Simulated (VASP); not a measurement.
# SnO in VASP: further runs

SnO is run at these levels: PBE+D3(BJ); tasks: single point.

Program: VASP 6.6.1. These are calculated values, not measurements. Logs are shortened: lines on timing, memory, paths and dates and some standing lists are left out, and cuts for length are marked.

## 1. The cell of the first run

The cell holds a slab with vacuum, 8 atoms: a = 3.940 Å, b = 3.376 Å, c = 22.827 Å, α = 90.00°, β = 90.00°, γ = 90.00°.

## 2. Single point, PBE+D3(BJ) (layers slid over each other)

Contents of INCAR:

```
ALGO     = Normal         # electronic algorithm
DIPOL    = 0.5 0.5 0.410
EDIFF    = 1E-6           # SCF threshold, eV
ENCUT    = 520            # plane-wave cutoff, eV
GGA      = PE             # functional
GGA_COMPAT= F            
IDIPOL   = 3            
ISIF     = 2              # what is computed and relaxed
ISMEAR   = 0              # smearing method
IVDW     = 12             # dispersion correction
LASPH    = T              # aspherical terms in the spheres
LCHARG   = T              # write CHGCAR
LDIPOL   = T            
LELF     = T              # ELF
LREAL    = F              # projectors in reciprocal space
LVACPOTAV= T            
LVHAR    = T            
LWAVE    = F              # write WAVECAR
NBANDS   = 50             # bands
NELM     = 120            # most SCF steps
NELMDL   = -8           
PREC     = Accurate       # precision mode
SIGMA    = 0.05           # smearing width, eV
```

Contents of KPOINTS:

```
k-points
0
Gamma
  7 8 1
```

Contents of POSCAR:

```
SnO
1.0
    3.9397257363      0.0000000000      0.0000000000
    0.0000000000      3.3762903393      0.0000000000
    0.0000000000      0.0000000000     22.8268120960
Sn O
4 4
Direct
    0.1289479772      0.2500000000      0.3138154385
    0.6289479772      0.7500000000      0.1971365945
    1.2956146439      0.9166666667      0.6232500638
    0.7956146439      0.4166666667      0.5065712198
    0.4310520228      0.7500000000      0.2846288094
   -0.0689479772      0.2500000000      0.2263232236
    0.9935105983      0.4166666667      0.5940634347
    1.4935105983      0.9166666667      0.5357578490
```

Potentials or basis: VASP PAW PBE potentials, release 64 (Sn_d, O).

Launch:

```sh
$ cat potpaw_PBE.64/Sn_d/POTCAR potpaw_PBE.64/O/POTCAR > POTCAR
$ mpirun -np 1 vasp_std > vasp.out
```

OUTCAR:

```text
EDIFF = 1E-6
   ENCUT = 520
   GGA = PE
   ISIF = 2
   ISMEAR = 0
   IVDW = 12
   LASPH = T
   LREAL = F
   NELM = 120
   NELMDL = -8
   PREC = Accurate
 IVDW          = 12

 ion  position               nearest neighbor table
   1  0.129  0.250  0.314-   6 2.14   5 2.17   5 2.17   2 3.72   2 3.72   2 3.72   2 3.72
   2  0.629  0.750  0.197-   5 2.14   6 2.17   6 2.17   1 3.72   1 3.72   1 3.72   1 3.72
   3  0.296  0.917  0.623-   8 2.14   7 2.17   7 2.17   4 3.72   4 3.72   4 3.72   4 3.72
   4  0.796  0.417  0.507-   7 2.14   8 2.17   8 2.17   3 3.72   3 3.72   3 3.72   3 3.72
   5  0.431  0.750  0.285-   2 2.14   1 2.17   1 2.17
   6  0.931  0.250  0.226-   1 2.14   2 2.17   2 2.17
   7  0.994  0.417  0.594-   4 2.14   3 2.17   3 2.17
   8  0.494  0.917  0.536-   3 2.14   4 2.17   4 2.17

  LATTYP: Found a simple orthorhombic cell.
 ALAT       =     3.3762903393
 B/A-ratio  =     1.1668800193
 C/A-ratio  =     6.7609150286

  Lattice vectors:

 A1 = (   0.0000000000,  -3.3762903393,   0.0000000000)
 A2 = (   3.9397257363,   0.0000000000,   0.0000000000)
 A3 = (   0.0000000000,   0.0000000000,  22.8268120960)

Analysis of symmetry for initial positions (statically):
=====================================================================
 Subroutine PRICEL returns:
 Original cell was already a primitive cell.

 Routine SETGRP: Setting up the symmetry group for a
 simple orthorhombic supercell.

 Subroutine GETGRP returns: Found  2 space group operations
 (whereof  1 operations were pure point group operations)
 out of a pool of  8 trial point group operations.

The static configuration has the point symmetry C_1 .
 The point group associated with its full space group is S_2 .

Analysis of symmetry for dynamics (positions and initial velocities):
=====================================================================
 Subroutine PRICEL returns:
 Original cell was already a primitive cell.

 Routine SETGRP: Setting up the symmetry group for a
 simple orthorhombic supercell.

 Subroutine GETGRP returns: Found  2 space group operations
 (whereof  1 operations were pure point group operations)
 out of a pool of  8 trial point group operations.

The dynamic configuration has the point symmetry C_1 .
 The point group associated with its full space group is S_2 .

 Subroutine INISYM returns: Found  2 space group operations
 (whereof  1 operations are pure point group operations),
 and found     1 'primitive' translations

----------------------------------------------------------------------------------------

                                     Primitive cell

[... 117 lines left out ...]
   ISMEAR =     0;   SIGMA  =   0.05  broadening in eV -4-tet -1-fermi 0-gaus
   EFERMI_NEDOS =   21; number of points for ismear=-14 and -15
   IALGO  =     38    algorithm
   IMIX   =      4    mixing-type and parameters
     AMIX     =   0.40;   BMIX     =  1.00
     AMIX_MAG =   1.60;   BMIX_MAG =  1.00
  volume/ion in A,a.u.               =      37.95       256.13
  Fermi-wavevector in a.u.,A,eV,Ry     =   1.049513  1.983292 14.986511  1.101477
  Thomas-Fermi vector in A             =   2.184479
   LORBIT       =      0    0 simple, 1 ext, 2 COOP (PROOUT), +10 PAW based schemes
   GGA     = PE    functional components
   LHFCALC =     F    Hartree Fock is set to
   AEXX    =    0.0000 exact exchange contribution
   IVDW    =    12    specifies the selected vdW correction
   LEPSILON=     F    determine dielectric tensor
   LRPA    =     F    only Hartree local field effects (RPA)
 non-spin polarized calculation
 Gauss-broadening in eV      SIGMA  =   0.05
  energy-cutoff  :      520.00
  volume of cell :      303.63
 maximum number of plane-waves:      8229
 NGX is ok and might be reduce to    30
   NGX = 15   NGY = 13   NGZ = 85

 dipolmoment           0.000000      0.000000      0.000306 electrons x Angstroem

 number of electron      80.0000007 magnetization

 dipolmoment           0.000000      0.000000     -0.000018 electrons x Angstroem

 Free energy of the ion-electron system (eV)
  ---------------------------------------------------
  ext. energy  EPLUGINS =         0.00000000
  ---------------------------------------------------
  free energy    TOTEN  =       -44.76579038 eV

  energy without entropy =      -44.76579038  energy(sigma->0) =      -44.76579038

 E-fermi :   0.0941     XC(G=0):  -5.6202

 val. band max:       -0.1797894322   @ k =   0.2857   0.3750   0.0000
 cond. band min:       2.1385342052   @ k =   0.0000   0.5000   0.0000
 fundamental gap:      2.3183236375
 Fermi energy:         0.0940814349

 k-point     1 :       0.0000    0.0000    0.0000
  band No.  band energies     occupation
      1     -20.8246      2.00000
      2     -20.8245      2.00000
      3     -20.5163      2.00000
      4     -20.5162      2.00000
      5     -20.4519      2.00000
      6     -20.4518      2.00000
[... 1261 lines left out ...]
     49       6.2004      0.00000
     50       6.5550      0.00000

 [... further k-points ...]

------------------------ aborting loop because EDIFF is reached ----------------------------------------

 Edisp (eV)   -1.30023

 E8    (eV) :    -0.5773

  FORCE on cell =-STRESS in cart. coord.  units (eV):
  Direction    XX          YY          ZZ          XY          YZ          ZX
  --------------------------------------------------------------------------------------
  -------------------------------------------------------------------------------------
  Total       0.07163     0.16448    -0.04585    -0.02736     0.05088    -0.05243
  in kB       0.37796     0.86793    -0.24195    -0.14435     0.26850    -0.27665
  external pressure =        0.33 kB  Pullay stress =        0.00 kB

 VOLUME and BASIS-vectors are now :
 -----------------------------------------------------------------------------
  energy-cutoff  :      520.00
  volume of cell :      303.63
      direct lattice vectors                 reciprocal lattice vectors
     3.939725736  0.000000000  0.000000000     0.253824775  0.000000000  0.000000000
     0.000000000  3.376290339  0.000000000     0.000000000  0.296183059  0.000000000
     0.000000000  0.000000000 22.826812096     0.000000000  0.000000000  0.043808132

 POSITION                                       TOTAL-FORCE (eV/Angst)
 -----------------------------------------------------------------------------------
      0.50802      0.84407      7.16341        -0.024858     -0.005841      0.132622
      2.47788      2.53222      4.50000        -0.028806     -0.000802     -0.072776
      1.16464      3.09493     14.22681         0.028806      0.000802      0.072776
      3.13450      1.40679     11.56341         0.024858      0.005841     -0.132622
      1.69823      2.53222      6.49717         0.040275     -0.004809      0.012518
      3.66809      0.84407      5.16624         0.025223      0.001327     -0.007189
      3.91416      1.40679     13.56057        -0.025223     -0.001327      0.007189
      1.94430      3.09493     12.22964        -0.040275      0.004809     -0.012518
 -----------------------------------------------------------------------------------
    total drift:                                0.000264      0.000095     -0.000935

  FREE ENERGIE OF THE ION-ELECTRON SYSTEM (eV)
  ---------------------------------------------------
  free  energy   TOTEN  =       -46.0660185827 eV

  energy  without entropy=      -46.0660185827  energy(sigma->0) =      -46.06601858

 vacuum level on the upper side and lower side of the slab         5.117         5.117
```

Wall time 25 min (1 thread of Intel Xeon 8259CL, shared host); peak memory 0.61 GiB.

Results:

* Free energy: -46.0660 eV
* Largest force: 0.135 eV/Å
* Band gap on the k mesh: 2.32 eV (least direct gap 2.45 eV)
* Dispersion energy per atom: -0.163 eV

Forces in eV/Å, atoms in the order of the input:
```
Sn  -0.025 -0.006  0.133
Sn  -0.029 -0.001 -0.073
Sn   0.029  0.001  0.073
Sn   0.025  0.006 -0.133
O    0.040 -0.005  0.013
O    0.025  0.001 -0.007
O   -0.025 -0.001  0.007
O   -0.040  0.005 -0.013
```

Levels at points of the mesh, in eV from the valence-band top:
```csv
k point,band 38,band 39,band 40,band 41,band 42,band 43
"(0.00, 0.00, 0.00)",-1.43,-0.51,-0.14,3.26,3.54,3.58
"(0.00, 0.50, 0.00)",-0.38,-0.38,-0.13,2.32,2.54,2.56
```

Caveat: the cell differs from its parent crystal (layers slid over each other); spin-orbit coupling is left out, which moves the levels of the heavy elements.

## 3. Single point, PBE+D3(BJ) (layers slid over each other)

Contents of INCAR:

```
SYSTEM = SnO
  PREC = Accurate
  ENCUT = 520
  EDIFF = 1E-6
  ISMEAR = 0
  SIGMA = 0.05
  LREAL = .False.
  LASPH = .True.
  NELM = 120
  ALGO = Normal
  ISIF = 2
  LWAVE = .False.
  LCHARG = .False.
  LDIPOL = .True.
  IDIPOL = 3
  DIPOL = 0.5 0.5 0.410
  GGA = PE
  IVDW = 12
  NBANDS = 50
  GGA_COMPAT = .False.
  NELMDL = -8
```

Contents of KPOINTS:

```
regular mesh
0
Gamma
  7 8 1
  0 0 0
```

Contents of POSCAR:

```
SnO
1.0
    3.9397257363      0.0000000000      0.0000000000
    0.0000000000      3.3762903393      0.0000000000
    0.0000000000      0.0000000000     22.8268120960
Sn O
4 4
Direct
    0.1289479772      0.2500000000      0.3138154385
    0.6289479772      0.7500000000      0.1971365945
    1.4622813105      1.0833333333      0.6232500638
    0.9622813105      0.5833333333      0.5065712198
    0.4310520228      0.7500000000      0.2846288094
   -0.0689479772      0.2500000000      0.2263232236
    1.1601772649      0.5833333333      0.5940634347
    1.6601772649      1.0833333333      0.5357578490
```

Potentials or basis: VASP PAW PBE potentials, release 64 (Sn_d, O).

Launch:

```sh
$ cat potpaw_PBE.64/Sn_d/POTCAR potpaw_PBE.64/O/POTCAR > POTCAR
$ mpirun -np 1 vasp_std > vasp.out
```

OUTCAR:

```text
SYSTEM = SnO
   PREC = Accurate
   ENCUT = 520
   EDIFF = 1E-6
   ISMEAR = 0
   LREAL = .False.
   LASPH = .True.
   NELM = 120
   ISIF = 2
   GGA = PE
   IVDW = 12
   NELMDL = -8
 IVDW          = 12

 ion  position               nearest neighbor table
   1  0.129  0.250  0.314-   6 2.14   5 2.17   5 2.17   2 3.72   2 3.72   2 3.72   2 3.72
   2  0.629  0.750  0.197-   5 2.14   6 2.17   6 2.17   1 3.72   1 3.72   1 3.72   1 3.72
   3  0.462  0.083  0.623-   8 2.14   7 2.17   7 2.17   4 3.72   4 3.72   4 3.72   4 3.72
   4  0.962  0.583  0.507-   7 2.14   8 2.17   8 2.17   3 3.72   3 3.72   3 3.72   3 3.72
   5  0.431  0.750  0.285-   2 2.14   1 2.17   1 2.17
   6  0.931  0.250  0.226-   1 2.14   2 2.17   2 2.17
   7  0.160  0.583  0.594-   4 2.14   3 2.17   3 2.17
   8  0.660  0.083  0.536-   3 2.14   4 2.17   4 2.17

  LATTYP: Found a simple orthorhombic cell.
 ALAT       =     3.3762903393
 B/A-ratio  =     1.1668800193
 C/A-ratio  =     6.7609150286

  Lattice vectors:

 A1 = (   0.0000000000,  -3.3762903393,   0.0000000000)
 A2 = (   3.9397257363,   0.0000000000,   0.0000000000)
 A3 = (   0.0000000000,   0.0000000000,  22.8268120960)

Analysis of symmetry for initial positions (statically):
=====================================================================
 Subroutine PRICEL returns:
 Original cell was already a primitive cell.

 Routine SETGRP: Setting up the symmetry group for a
 simple orthorhombic supercell.

 Subroutine GETGRP returns: Found  2 space group operations
 (whereof  1 operations were pure point group operations)
 out of a pool of  8 trial point group operations.

The static configuration has the point symmetry C_1 .
 The point group associated with its full space group is S_2 .

Analysis of symmetry for dynamics (positions and initial velocities):
=====================================================================
 Subroutine PRICEL returns:
[... 153 lines left out ...]
 non-spin polarized calculation
 Gauss-broadening in eV      SIGMA  =   0.05
  energy-cutoff  :      520.00
  volume of cell :      303.63
 maximum number of plane-waves:      8229
 NGX is ok and might be reduce to    30
   NGX = 15   NGY = 13   NGZ = 85

 dipolmoment           0.000000      0.000000      0.000307 electrons x Angstroem

 number of electron      80.0000007 magnetization

 dipolmoment           0.000000      0.000000     -0.000010 electrons x Angstroem

 Free energy of the ion-electron system (eV)
  ---------------------------------------------------
  ext. energy  EPLUGINS =         0.00000000
  ---------------------------------------------------
  free energy    TOTEN  =       -44.77026117 eV

  energy without entropy =      -44.77026117  energy(sigma->0) =      -44.77026117

 E-fermi :   0.0568     XC(G=0):  -5.6150

 val. band max:       -0.1891049332   @ k =   0.2857   0.3750   0.0000
 cond. band min:       2.1172314749   @ k =   0.4286   0.0000   0.0000
 fundamental gap:      2.3063364081
 Fermi energy:         0.0567725788

 k-point     1 :       0.0000    0.0000    0.0000
  band No.  band energies     occupation
      1     -20.8253      2.00000
      2     -20.8252      2.00000
      3     -20.5169      2.00000
      4     -20.5168      2.00000
      5     -20.4524      2.00000
      6     -20.4523      2.00000
[... 1261 lines left out ...]
     49       6.2767      0.00000
     50       6.5631      0.00000

 [... further k-points ...]

------------------------ aborting loop because EDIFF is reached ----------------------------------------

 vacuum level on the upper side and lower side of the slab       (xc-potential included)        -0.193        -0.193

 Edisp (eV)   -1.29993

 E8    (eV) :    -0.5771

  FORCE on cell =-STRESS in cart. coord.  units (eV):
  Direction    XX          YY          ZZ          XY          YZ          ZX
  --------------------------------------------------------------------------------------
  -------------------------------------------------------------------------------------
  Total       0.07007     0.14974    -0.06247    -0.02516     0.06631     0.00707
  in kB       0.36976     0.79011    -0.32963    -0.13277     0.34991     0.03733
  external pressure =        0.28 kB  Pullay stress =        0.00 kB

 VOLUME and BASIS-vectors are now :
 -----------------------------------------------------------------------------
  energy-cutoff  :      520.00
  volume of cell :      303.63
      direct lattice vectors                 reciprocal lattice vectors
     3.939725736  0.000000000  0.000000000     0.253824775  0.000000000  0.000000000
     0.000000000  3.376290339  0.000000000     0.000000000  0.296183059  0.000000000
     0.000000000  0.000000000 22.826812096     0.000000000  0.000000000  0.043808132

 POSITION                                       TOTAL-FORCE (eV/Angst)
 -----------------------------------------------------------------------------------
      0.50802      0.84407      7.16341        -0.032920     -0.007923      0.138265
      2.47788      2.53222      4.50000        -0.028182     -0.001135     -0.074085
      1.82126      0.28136     14.22681         0.028182      0.001135      0.074085
      3.79112      1.96950     11.56341         0.032920      0.007923     -0.138265
      1.69823      2.53222      6.49717         0.034549     -0.006156      0.018706
      3.66809      0.84407      5.16624         0.025531      0.001648     -0.010657
      0.63105      1.96950     13.56057        -0.025531     -0.001648      0.010657
      2.60092      0.28136     12.22964        -0.034549      0.006156     -0.018706
 -----------------------------------------------------------------------------------
    total drift:                                0.000264     -0.000095     -0.000563

  FREE ENERGIE OF THE ION-ELECTRON SYSTEM (eV)
  ---------------------------------------------------
  free  energy   TOTEN  =       -46.0701881635 eV

  energy  without entropy=      -46.0701881635  energy(sigma->0) =      -46.07018816

 vacuum level on the upper side and lower side of the slab         4.977         4.980
```

OSZICAR:

```text
N       E                     dE             d eps       ncg     rms          rms(c)
DAV:   1     0.966324658159E+03    0.96632E+03   -0.38051E+04  3124   0.184E+03
DAV:   2     0.137604079341E+03   -0.82872E+03   -0.79745E+03  3220   0.519E+02
DAV:   3    -0.391008635683E+02   -0.17670E+03   -0.17180E+03  3570   0.223E+02
[... 18 lines left out ...]
DAV:  22    -0.447702259940E+02   -0.89047E-04   -0.67147E-06  2714   0.167E-02    0.374E-03
DAV:  23    -0.447702450104E+02   -0.19016E-04   -0.16414E-06  2410   0.963E-03    0.355E-03
DAV:  24    -0.447702579573E+02   -0.12947E-04   -0.76275E-07  2176   0.812E-03    0.104E-03
DAV:  25    -0.447702604730E+02   -0.25157E-05   -0.25527E-07  2108   0.322E-03    0.688E-04
DAV:  26    -0.447702611652E+02   -0.69221E-06   -0.98079E-08  2014   0.219E-03
   1 F= -.46070188E+02 E0= -.46070188E+02  d E =-.339348E-13
```

Run time: 24 min. Hardware: 1 thread of Intel Xeon 8259CL, shared host; peak memory 0.6 GiB.

Results:

```
Free energy                : -46.0702 eV
Largest force              : 0.142 eV/Å
Band gap on the k mesh     : 2.31 eV (least direct gap 2.65 eV)
Dispersion energy per atom : -0.162 eV
```

Forces on the atoms (eV/Å):
```
Sn  -0.033 -0.008  0.138
Sn  -0.028 -0.001 -0.074
Sn   0.028  0.001  0.074
Sn   0.033  0.008 -0.138
O    0.035 -0.006  0.019
O    0.026  0.002 -0.011
O   -0.026 -0.002  0.011
O   -0.035  0.006 -0.019
```

Levels at points of the mesh, in eV from the valence-band top:
```
           k point  band 37  band 38  band 39  band 40  band 41  band 42  band 43  band 44
(0.00, 0.00, 0.00)    -1.47    -1.42    -0.51    -0.13     3.27     3.57     3.57     4.33
(0.00, 0.50, 0.00)    -0.56    -0.37    -0.37    -0.24     2.41     2.54     2.58     2.70
```

Caveat: the cell differs from its parent crystal (layers slid over each other); spin-orbit coupling is left out, which moves the levels of the heavy elements.
